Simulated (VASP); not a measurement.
# K3SF: single point with PBE

K3SF:

```xyz
5
Lattice="6.0666 0.0000 0.0000 0.0000 6.0666 0.0000 0.0000 0.0000 6.0666" Properties=species:S:1:pos:R:3 pbc="T T T"
F     0.0000    0.0000    0.0000
S     3.0333    3.0333    3.0333
K     3.0333    3.0333    0.0000
K     3.0333    0.0000    3.0333
K     0.0000    3.0333    3.0333
```

```yaml
Program: VASP 6.6.1
Task: single point
Functional: PBE
Potentials_or_basis: VASP PAW PBE potentials, release 64 (F, S, K_sv)
Cutoff: 520 eV
k_mesh: 4 × 4 × 4
Occupations: gaussian, width 0.01 eV
Spin: no spin polarisation
Dipole_correction: no
Further_INCAR_settings: ALGO = Normal; EDIFF = 1e-07; NBANDS = 28
```

* Pressure: -0.6 GPa
* Band gap on the k mesh: 1.89 eV

Levels at points of the mesh, in eV from the valence-band top:
```tsv
k point	band 17	band 18	band 19	band 20	band 21	band 22	band 23	band 24
(0.00, 0.00, 0.00)	-0.60	0.00	0.00	0.00	1.89	4.49	4.49	5.08
(0.50, 0.00, 0.00)	-0.59	-0.59	-0.06	-0.06	3.15	3.32	5.21	5.21
(0.50, 0.50, 0.00)	-0.59	-0.50	-0.50	-0.11	3.92	4.25	4.25	4.60
(0.50, 0.50, 0.50)	-0.72	-0.61	-0.61	-0.61	4.67	4.71	4.71	4.71
```

Run time: 45 s on 1 thread of Intel Xeon 8481C, on a shared host, peak memory 0.34 GiB.

A k mesh can miss the band edges.
